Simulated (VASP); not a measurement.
PtSe2:

```
Pt Se
1.0
     3.63901    0.00000    0.00000
    -1.81951    3.15148    0.00000
     0.00000    0.00000    6.30629
Pt Se
1 2
Direct
  0.00000 0.00000 0.00000
  0.66667 0.33333 0.78847
  0.33333 0.66667 0.21153
```

This cell differs from its parent crystal: equal strain along all axes, cell held: -3.0 %.

| Quantity | Value |
| --- | --- |
| Program | VASP 6.6.1 |
| Task | relaxation of the atoms |
| Functional | PBE |
| Potentials or basis | VASP PAW PBE potentials, release 64 (Pt, Se) |
| Cutoff | 520 eV |
| k mesh | 12 × 12 × 4 |
| Occupations | gaussian, width 0.02 eV |
| Spin | no spin polarisation |

At the start: pressure 5.6 GPa; volume 24.11 Å³/atom.

Problem. Where does the relaxation end?

Solution. Over 3 steps the energy falls by 5.1 meV/atom at a fixed cell; space group P-3m1 (No. 164, to 0.1 Å) before and after.

Step by step:
```
step  energy change (eV)  largest force (eV/Å)  pressure (GPa)
   1              0.0000                0.4385            5.62
   2             -0.0129                0.1738            4.28
   3             -0.0153                0.0068            3.36
```

Final structure:
```
CELL_PARAMETERS angstrom
3.63901 0.00000 0.00000
-1.81951 3.15148 0.00000
0.00000 0.00000 6.30629
ATOMIC_POSITIONS crystal
Pt 0.00000 0.00000 0.00000
Se 0.66667 0.33333 0.78274
Se 0.33333 0.66667 0.21726
```

Caveat: the cell differs from its parent crystal (equal strain along all axes, cell held: -3.0 %); this functional lacks dispersion, which binds layers or chains, so the pressure and a relaxed spacing across them are unreliable.

Run time: the PBE relaxation behind this (3 atoms in its input) took 63 s (wall time) on one MPI rank of Intel Xeon 6975P-C (Granite Rapids). Command: `mpirun -np 1 vasp_std > vasp.out`. The host was shared, so the time is rough.
